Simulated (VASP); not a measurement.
# W2N (P-3m1) in VASP: a series of runs, part 2 of 2

VASP 6.6.1. The steps go on from the part before.

### 3 Single point, PBEsol (strain -0.025 along x and y, +0.000 along z)

Contents of INCAR:

```
SYSTEM = W2N
  PREC = Accurate
  ENCUT = 520
  EDIFF = 1E-7
  ISMEAR = 0
  SIGMA = 0.15
  LREAL = .FALSE.
  LASPH = .TRUE.
  NELM = 100
  ALGO = Normal
  ISIF = 2
  LWAVE = .FALSE.
  LCHARG = .FALSE.
  GGA = PS
  NBANDS = 60
```

Contents of KPOINTS:

```
regular mesh
0
G
  18 18 4
  0 0 0
```

Contents of POSCAR:

```
W2N
1.0
    2.7324027009      0.0000000000      0.0000000000
   -1.3662013505      2.3663301524      0.0000000000
    0.0000000000      0.0000000000     17.4516839941
W N
6 3
Direct
    0.0000000000      0.0000000000      0.0759303586
    0.0000000000      0.0000000000      0.9240696414
    0.3333333333      0.6666666667      0.2625177094
    0.6666666667      0.3333333333      0.7374822906
    0.3333333333      0.6666666667      0.4176067748
    0.6666666667      0.3333333333      0.5823932252
    0.0000000000      0.0000000000      0.5000000000
    0.3333333333      0.6666666667      0.1506839328
    0.6666666667      0.3333333333      0.8493160672
```

Potentials or basis: VASP PAW PBE potentials, release 64 (W_sv, N).

Launch:

```sh
$ cat potpaw_PBE.64/W_sv/POTCAR potpaw_PBE.64/N/POTCAR > POTCAR
$ mpirun -np 1 vasp_std > vasp.out
```

OUTCAR:

```text
SYSTEM = W2N
   PREC = Accurate
   ENCUT = 520
   EDIFF = 1E-7
   ISMEAR = 0
   LREAL = .FALSE.
   LASPH = .TRUE.
   NELM = 100
   ISIF = 2
   GGA = PS

 ion  position               nearest neighbor table
   1  0.000  0.000  0.076-   8 2.05   8 2.05   8 2.05   2 2.65
   2  0.000  0.000  0.924-   9 2.05   9 2.05   9 2.05   1 2.65
   3  0.333  0.667  0.263-   8 1.95   5 2.71
   4  0.667  0.333  0.737-   9 1.95   6 2.71
   5  0.333  0.667  0.418-   7 2.13   7 2.13   7 2.13   3 2.71   6 3.28   6 3.28   6 3.28
   6  0.667  0.333  0.582-   7 2.13   7 2.13   7 2.13   4 2.71   5 3.28   5 3.28   5 3.28
   7  0.000  0.000  0.500-   5 2.13   6 2.13   6 2.13   5 2.13   6 2.13   5 2.13
   8  0.333  0.667  0.151-   3 1.95   1 2.05   1 2.05   1 2.05
   9  0.667  0.333  0.849-   4 1.95   2 2.05   2 2.05   2 2.05

  LATTYP: Found a hexagonal cell.
 ALAT       =     2.7324027009
 C/A-ratio  =     6.3869370310

  Lattice vectors:

 A1 = (   2.7324027009,   0.0000000000,   0.0000000000)
 A2 = (  -1.3662013505,   2.3663301524,   0.0000000000)
 A3 = (   0.0000000000,   0.0000000000,  17.4516839941)

Analysis of symmetry for initial positions (statically):
=====================================================================
 Subroutine PRICEL returns:
 Original cell was already a primitive cell.

 Routine SETGRP: Setting up the symmetry group for a
 hexagonal supercell.

 Subroutine GETGRP returns: Found 12 space group operations
 (whereof 12 operations were pure point group operations)
 out of a pool of 24 trial point group operations.

The static configuration has the point symmetry D_3d.

Analysis of symmetry for dynamics (positions and initial velocities):
=====================================================================
 Subroutine PRICEL returns:
 Original cell was already a primitive cell.

 Routine SETGRP: Setting up the symmetry group for a
 hexagonal supercell.

 Subroutine GETGRP returns: Found 12 space group operations
[... 142 lines left out ...]
   GGA     = PS    functional components
   LHFCALC =     F    Hartree Fock is set to
   AEXX    =    0.0000 exact exchange contribution
   IVDW    =     0    specifies the selected vdW correction
   LEPSILON=     F    determine dielectric tensor
   LRPA    =     F    only Hartree local field effects (RPA)
 non-spin polarized calculation
 Gauss-broadening in eV      SIGMA  =   0.15
  energy-cutoff  :      520.00
  volume of cell :      112.84
 maximum number of plane-waves:      3068
   NGX = 11   NGY = 11   NGZ = 65

 number of electron      99.0000001 magnetization

 Free energy of the ion-electron system (eV)
  ---------------------------------------------------
  ext. energy  EPLUGINS =         0.00000000
  ---------------------------------------------------
  free energy    TOTEN  =      -104.27152485 eV

  energy without entropy =     -104.20816886  energy(sigma->0) =     -104.23984685

 E-fermi :  10.8402     XC(G=0): -13.6325

 val. band max:       10.8392165817   @ k =   0.3333   0.0556   0.2500
 cond. band min:      10.8430279306   @ k =   0.3333   0.0556   0.0000
 fundamental gap:      0.0038113489
 Fermi energy:        10.8401641827

 k-point     1 :       0.0000    0.0000    0.0000
  band No.  band energies     occupation
      1     -63.4316      2.00000
      2     -63.4218      2.00000
      3     -63.2417      2.00000
      4     -63.2415      2.00000
      5     -63.2234      2.00000
      6     -63.1789      2.00000
[... 1501 lines left out ...]
     59      15.1962      0.00000
     60      15.4298      0.00000

 [... further k-points ...]

------------------------ aborting loop because EDIFF is reached ----------------------------------------

  FORCE on cell =-STRESS in cart. coord.  units (eV):
  Direction    XX          YY          ZZ          XY          YZ          ZX
  --------------------------------------------------------------------------------------
  -------------------------------------------------------------------------------------
  Total       15.1070807     15.1070807      8.2827897     -0.0000000      0.0000000      0.0000000
  in kB      214.5031858    214.5031858    117.6060959     -0.0000000      0.0000000      0.0000000
  external PRESSURE =     182.2041559 kB  Pullay stress =       0.0000000 kB

 VOLUME and BASIS-vectors are now :
 -----------------------------------------------------------------------------
  energy-cutoff  :      520.00
  volume of cell :      112.84
      direct lattice vectors                 reciprocal lattice vectors
     2.732402701  0.000000000  0.000000000     0.365978265  0.211297650  0.000000000
    -1.366201350  2.366330152  0.000000000     0.000000000  0.422595300  0.000000000
     0.000000000  0.000000000 17.451683994     0.000000000  0.000000000  0.057301060

 POSITION                                       TOTAL-FORCE (eV/Angst)
 -----------------------------------------------------------------------------------
      0.00000      0.00000      1.32511         0.000000     -0.000000     -0.653495
      0.00000      0.00000     16.12657         0.000000      0.000000      0.653495
     -0.00000      1.57755      4.58138        -0.000000     -0.000000      0.059473
      1.36620      0.78878     12.87031        -0.000000      0.000000     -0.059473
     -0.00000      1.57755      7.28794         0.000000     -0.000000     -0.529599
      1.36620      0.78878     10.16374         0.000000      0.000000      0.529599
      0.00000      0.00000      8.72584         0.000000      0.000000      0.000000
     -0.00000      1.57755      2.62969        -0.000000      0.000000      0.600665
      1.36620      0.78878     14.82200         0.000000     -0.000000     -0.600665
 -----------------------------------------------------------------------------------
    total drift:                                0.000000      0.000000      0.000000

  FREE ENERGIE OF THE ION-ELECTRON SYSTEM (eV)
  ---------------------------------------------------
  free  energy   TOTEN  =      -104.2715248479 eV

  energy  without entropy=     -104.2081688576  energy(sigma->0) =     -104.23984685
```

OSZICAR:

```text
N       E                     dE             d eps       ncg     rms          rms(c)
DAV:   1     0.139208403202E+04    0.13921E+04   -0.55929E+04 16568   0.192E+03
[... 14 lines left out ...]
DAV:  16    -0.104271790320E+03    0.85045E-03   -0.14823E-03 19496   0.175E-01    0.251E-01
DAV:  17    -0.104271568417E+03    0.22190E-03   -0.64477E-04 20972   0.102E-01    0.105E-01
DAV:  18    -0.104271533982E+03    0.34435E-04   -0.92265E-05 20644   0.411E-02    0.530E-02
DAV:  19    -0.104271525077E+03    0.89054E-05   -0.45392E-05 22384   0.252E-02    0.734E-03
DAV:  20    -0.104271525455E+03   -0.37887E-06   -0.10742E-05 20832   0.163E-02    0.705E-03
DAV:  21    -0.104271524873E+03    0.58268E-06   -0.22198E-06 17252   0.655E-03    0.285E-03
DAV:  22    -0.104271524848E+03    0.24811E-07   -0.37487E-07 15440   0.250E-03
   1 F= -.10427152E+03 E0= -.10423985E+03  d E =-.633560E-01
```

It took 16 min on 1 thread of Intel Xeon 6975P-C (Granite Rapids), shared host; peak memory 0.71 GiB.

What came out:

```yaml
Free_energy: -104.2715 eV
Pressure: 18.2 GPa
Largest_force: 0.653 eV/Å
Band_gap_on_the_k_mesh: zero (an odd number of electrons rules out a gap without spin polarisation)
```

Forces on the atoms (eV/Å):
```
W    0.000  0.000 -0.653
W    0.000  0.000  0.653
W    0.000  0.000  0.059
W    0.000  0.000 -0.059
W    0.000  0.000 -0.530
W    0.000  0.000  0.530
N    0.000  0.000  0.000
N    0.000  0.000  0.601
N    0.000  0.000 -0.601
```

Levels at points of the mesh, in eV from the Fermi level:
```csv
k point,band 46,band 47,band 48,band 49,band 50,band 51,band 52,band 53,band 54,band 55
"(0.00, 0.00, 0.00)",-1.13,-0.92,-0.43,-0.43,-0.38,-0.38,0.59,0.59,0.62,0.62
"(0.50, 0.00, 0.00)",-0.71,-0.53,0.67,0.85,0.89,1.03,1.33,2.60,2.70,3.55
"(0.00, 0.00, 0.50)",-1.10,-1.00,-0.43,-0.43,-0.38,-0.38,0.59,0.59,0.61,0.61
"(0.50, 0.00, 0.50)",-0.49,-0.32,0.51,0.57,0.79,1.20,1.60,2.25,2.79,3.89
```

Caveat: the cell differs from its parent crystal (strain -0.025 along x and y, +0.000 along z); the stress differs along the axes, from 12 to 21 GPa; the PAW data sets were made with another functional, which shifts forces and pressure a little; spin-orbit coupling is left out, which moves the levels of the heavy elements.
